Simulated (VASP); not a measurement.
Crystal: SnSe2.

```
Sn Se
1.0
     6.28318    0.00000    0.00000
     0.00000    6.28318    0.00000
     0.00000    0.00000    4.20012
Sn Se
2 4
Direct
  0.50000 0.50000 0.50000
  0.00000 0.00000 0.00000
  0.69557 0.69557 0.00000
  0.80443 0.19557 0.50000
  0.30443 0.30443 0.00000
  0.19557 0.80443 0.50000
```

```yaml
Program: VASP 6.6.1
Task: relaxation of cell and atoms
Functional: PBEsol
Potentials_or_basis: VASP PAW PBE potentials, release 64 (Sn_d, Se)
Cutoff: 600 eV
k_mesh: 4 × 4 × 6
Occupations: fermi-dirac, width 0.03 eV
Spin: no spin polarisation
```

At the start: pressure -0.9 GPa; volume 27.64 Å³/atom.

**Question.** Where does the relaxation end?

**Answer.** Over 9 steps the energy falls by 10.6 meV/atom and the volume is 27.45 Å³/atom (-0.7 %); space group P4_2/mnm (No. 136, to 0.1 Å) before and after.

The path:
| step | energy change (eV) | largest force (eV/Å) | pressure (GPa) | volume (Å³) |
| --- | --- | --- | --- | --- |
| 1 | 0.0000 | 0.1174 | -0.92 | 165.81 |
| 2 | -0.0299 | 0.0005 | 0.53 | 162.01 |
| 3 | -0.0302 | 0.0138 | 0.71 | 161.58 |
| 4 | -0.0496 | 0.0342 | 0.43 | 162.76 |
| 5 | -0.0631 | 0.0310 | 0.04 | 164.81 |
| 6 | -0.0631 | 0.0315 | 0.04 | 164.74 |
| 7 | -0.0633 | 0.0081 | -0.06 | 164.93 |
| 8 | -0.0633 | 0.0090 | -0.06 | 164.92 |
| 9 | -0.0633 | 0.0033 | 0.02 | 164.67 |

Final structure:
```cif
data_structure
_symmetry_space_group_name_H-M 'P 1'
_symmetry_Int_Tables_number 1
_cell_length_a 6.4264
_cell_length_b 6.4264
_cell_length_c 3.9873
_cell_angle_alpha 90.000
_cell_angle_beta 90.000
_cell_angle_gamma 90.000
_cell_volume 164.67
loop_
_atom_site_label
_atom_site_type_symbol
_atom_site_fract_x
_atom_site_fract_y
_atom_site_fract_z
_atom_site_occupancy
Sn1 Sn 0.50000 0.50000 0.50000 1
Sn2 Sn 0.00000 0.00000 0.00000 1
Se1 Se 0.69472 0.69472 0.00000 1
Se2 Se 0.80528 0.19472 0.50000 1
Se3 Se 0.30528 0.30528 0.00000 1
Se4 Se 0.19472 0.80528 0.50000 1
```

Caveat: the PAW data sets were made with another functional, which shifts forces and pressure a little.

Time and hardware: the PBEsol cell relaxation behind this (6 atoms in its input) took 11 min of wall time on one MPI rank of Intel Xeon 8481C. Command: `mpirun -np 1 vasp_std > vasp.out`. The host was shared with other jobs, which can slow a run.
